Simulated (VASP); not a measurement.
**AlIn3Sb2N2: relaxation of cell and atoms with PBE**

Crystal: AlIn3Sb2N2.

```xyz
8
Lattice="5.6146 0.0000 0.0000 0.0000 5.6146 0.0000 0.0000 0.0000 6.5108" Properties=species:S:1:pos:R:3 pbc="T T T"
Al    0.0000    0.0000    3.2554
In    0.0000    0.0000    1.1349
In    0.0000    0.0000    5.3760
In    2.8073    2.8073    3.2554
Sb    0.0000    2.8073    3.2554
Sb    2.8073    0.0000    3.2554
N     0.0000    2.8073    0.0000
N     2.8073    0.0000    0.0000
```

The cell was generated, and may not be a known phase.

```
Program                : VASP 6.6.1
Task                   : relaxation of cell and atoms
Functional             : PBE
Potentials or basis    : VASP PAW PBE potentials, release 64 (Al, In_d, Sb, N)
Cutoff                 : 600 eV
k mesh                 : 2 × 2 × 2
Occupations            : gaussian, width 0.15 eV
Spin                   : no spin polarisation
Dipole correction      : no
Further INCAR settings : ALGO = Normal; EDIFF = 1e-06; IBRION = 2; EDIFFG = -0.08; NSW = 36; ISIF = 3
```

* Relaxed volume: 30.58 Å³/atom
* Relaxed cell: a = 5.480 Å, b = 5.480 Å, c = 8.147 Å, α = 90.00°, β = 90.00°, γ = 90.00°
* Space group after relaxing (to 0.1 Å): P4/mmm (No. 123)
* Energy gained by relaxing: 438.2 meV/atom
* Ionic steps: 7
* Pressure after relaxing: 0.1 GPa
* Largest force after relaxing: 0.032 eV/Å
* Band gap on the k mesh: zero (bands 31 and 32 overlap by 0.47 eV)

Forces in eV/Å, atoms in the order of the input:
```
Al   0.000  0.000  0.000
In   0.000  0.000 -0.032
In   0.000  0.000  0.032
In   0.000  0.000  0.000
Sb   0.000  0.000  0.000
Sb   0.000  0.000  0.000
N    0.000  0.000  0.000
N    0.000  0.000  0.000
```

Stress tensor (GPa, compression positive):
```
0.00 0.00 0.00
0.00 0.00 0.00
0.00 0.00 0.25
```

The path:
| step | energy change (eV) | largest force (eV/Å) | pressure (GPa) | volume (Å³) |
| --- | --- | --- | --- | --- |
| 1 | 0.0000 | 1.6817 | 10.45 | 205.25 |
| 2 | -3.4403 | 0.2448 | -1.37 | 254.52 |
| 3 | -3.4339 | 0.2894 | -0.96 | 249.31 |
| 4 | -3.4412 | 0.2589 | -1.29 | 253.35 |
| 5 | -3.5039 | 0.1216 | 0.00 | 244.89 |
| 6 | -3.5039 | 0.1327 | 0.03 | 244.64 |
| 7 | -3.5057 | 0.0325 | 0.08 | 244.68 |

Final structure:
```yaml
crystal:
  lattice:
    - [5.48010, 0.00000, 0.00000]
    - [0.00000, 5.48010, 0.00000]
    - [0.00000, 0.00000, 8.14732]
  atoms:
    - { symbol: Al, position: [0.00000, 0.00000, 0.50000] }
    - { symbol: In, position: [0.00000, 0.00000, 0.16276] }
    - { symbol: In, position: [0.00000, 0.00000, 0.83724] }
    - { symbol: In, position: [0.50000, 0.50000, 0.50000] }
    - { symbol: Sb, position: [0.00000, 0.50000, 0.50000] }
    - { symbol: Sb, position: [0.50000, 0.00000, 0.50000] }
    - { symbol: N, position: [0.00000, 0.50000, 0.00000] }
    - { symbol: N, position: [0.50000, 0.00000, 0.00000] }
```

Levels at points of the mesh, in eV from the Fermi level:
| k point | band 29 | band 30 | band 31 | band 32 | band 33 | band 34 |
| --- | --- | --- | --- | --- | --- | --- |
| (0.00, 0.00, 0.00) | -0.94 | -0.91 | -0.76 | -0.17 | 0.11 | 0.11 |
| (0.50, 0.00, 0.00) | -0.24 | -0.10 | -0.07 | -0.05 | 0.01 | 0.96 |
| (0.50, 0.50, 0.00) | 0.10 | 0.10 | 0.30 | 0.37 | 0.62 | 0.93 |
| (0.00, 0.00, 0.50) | -1.57 | -0.66 | -0.23 | -0.16 | 0.10 | 0.10 |
| (0.50, 0.00, 0.50) | -0.68 | -0.19 | -0.08 | 0.16 | 0.32 | 1.03 |
| (0.50, 0.50, 0.50) | -0.65 | -0.19 | -0.05 | 0.37 | 0.81 | 0.92 |

It took 9.8 min on 1 thread of Intel Xeon 8259CL, with other jobs on the host, peak memory 0.41 GiB.

Caveat: the k points lie up to 0.57 Å⁻¹ apart in the final cell; the volume moved by over 15 % at a fixed basis, so the end points are rough; semilocal functionals underestimate gaps, and a narrow one can read as zero; spin-orbit coupling is left out, which moves the levels of the heavy elements; the relaxation stopped at a loose force limit of 0.08 eV/Å, so its end isn't a converged minimum.
